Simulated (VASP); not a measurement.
Crystal: Al3C.

```
CELL_PARAMETERS angstrom
5.45384 0.00000 0.00000
-2.72692 4.72317 0.00000
0.00000 0.00000 5.03986
ATOMIC_POSITIONS crystal
Al 0.33330 0.00000 0.00000
Al 0.33330 0.33330 0.50000
Al 0.00000 0.33330 0.00000
Al 0.66670 0.00000 0.50000
Al 0.66670 0.66670 0.00000
Al 0.00000 0.66670 0.50000
C 0.33333 0.66667 0.25000
C 0.66667 0.33333 0.75000
```

```yaml
Program: VASP 6.6.1
Task: relaxation of cell and atoms
Functional: PBE
Potentials_or_basis: VASP PAW PBE potentials, release 64 (Al, C)
Cutoff: 600 eV
k_mesh: 6 × 6 × 4
Occupations: gaussian, width 0.1 eV
Spin: no spin polarisation
```

At the start: pressure -13.3 GPa; volume 16.23 Å³/atom.

Problem. How do energy, volume and symmetry change on relaxing?

Solution. Over 11 steps the energy falls by 136.3 meV/atom and the volume is 13.48 Å³/atom (-16.9 %); space group P6_322 (No. 182, to 0.1 Å) before and after.

The path:
```tsv
step	energy change (eV)	largest force (eV/Å)	pressure (GPa)	volume (Å³)
1	0.0000	0.0295	-13.29	129.82
2	-1.0145	0.3955	2.92	106.13
3	-1.0379	0.3272	0.10	108.71
4	-1.0376	0.3173	-0.31	109.11
5	-1.0641	0.2246	-0.31	108.83
6	-1.0873	0.0253	-0.18	108.26
7	-1.0873	0.0182	-0.18	108.24
8	-1.0895	0.0156	0.13	107.89
9	-1.0900	0.0120	0.37	107.61
10	-1.0899	0.0143	-0.24	108.14
11	-1.0904	0.0010	0.08	107.86
```

Final structure:
```
Al C
1.0
     5.15269    0.00000    0.00000
    -2.57634    4.46236    0.00000
     0.00000    0.00000    4.69104
Al C
6 2
Direct
  0.32339 0.00000 0.00000
  0.32339 0.32339 0.50000
  0.00000 0.32339 0.00000
  0.67661 0.00000 0.50000
  0.67661 0.67661 0.00000
  0.00000 0.67661 0.50000
  0.33333 0.66667 0.25000
  0.66667 0.33333 0.75000
```

Caveat: the volume moved by over 15 % at a fixed basis, so the end points are rough.

Time and hardware: the PBE cell relaxation behind this (8 atoms in its input) took 2.8 min on one MPI rank of Intel Xeon 6975P-C (Granite Rapids). Launch command: `mpirun -np 1 vasp_std > vasp.out`. The host was shared with other jobs, which can slow a run.
